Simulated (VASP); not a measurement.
# NaHF2: single point with LDA

Crystal: NaHF2.

```
Na H F
1.0
     1.67469    0.96688    4.51923
    -1.67469    0.96688    4.51923
     0.00000   -1.93376    4.51923
Na H F
1 1 2
Direct
  0.00000 0.00000 0.00000
  0.50000 0.50000 0.50000
  0.41616 0.41616 0.41616
  0.58384 0.58384 0.58384
```

* Program: VASP 6.6.1
* Task: single point
* Functional: LDA
* Potentials or basis: VASP PAW LDA potentials, release 64 (Na_sv, H, F)
* Cutoff: 1130 eV
* k mesh: 9 × 9 × 9
* Occupations: gaussian, width 0.02 eV
* Spin: no spin polarisation
* Dipole correction: no
* Further INCAR settings: ALGO = Normal; EDIFF = 1e-06; NBANDS = 20

```yaml
Pressure: 0.1 GPa
Largest_force: 0.069 eV/Å
Band_gap_on_the_k_mesh: 6.87 eV (least direct gap 7.07 eV)
```

Forces on the atoms (eV/Å):
```
Na   0.000  0.000  0.000
H    0.000  0.000  0.000
F    0.000  0.000 -0.069
F    0.000  0.000  0.069
```

Stress tensor (GPa, compression positive):
```
-0.18  0.00  0.00
 0.00 -0.18  0.00
 0.00  0.00  0.62
```

Levels at points of the mesh, in eV from the valence-band top:
```tsv
k point	band 9	band 10	band 11	band 12	band 13	band 14	band 15	band 16
(0.00, 0.00, 0.00)	-0.49	-0.28	-0.28	-0.20	6.87	13.27	14.64	17.66
```

Run time: 7.7 min on 1 thread of AMD EPYC 7R13 Processor (Zen 3) (shared host), peak memory 0.4 GiB.

A k mesh can miss the band edges.
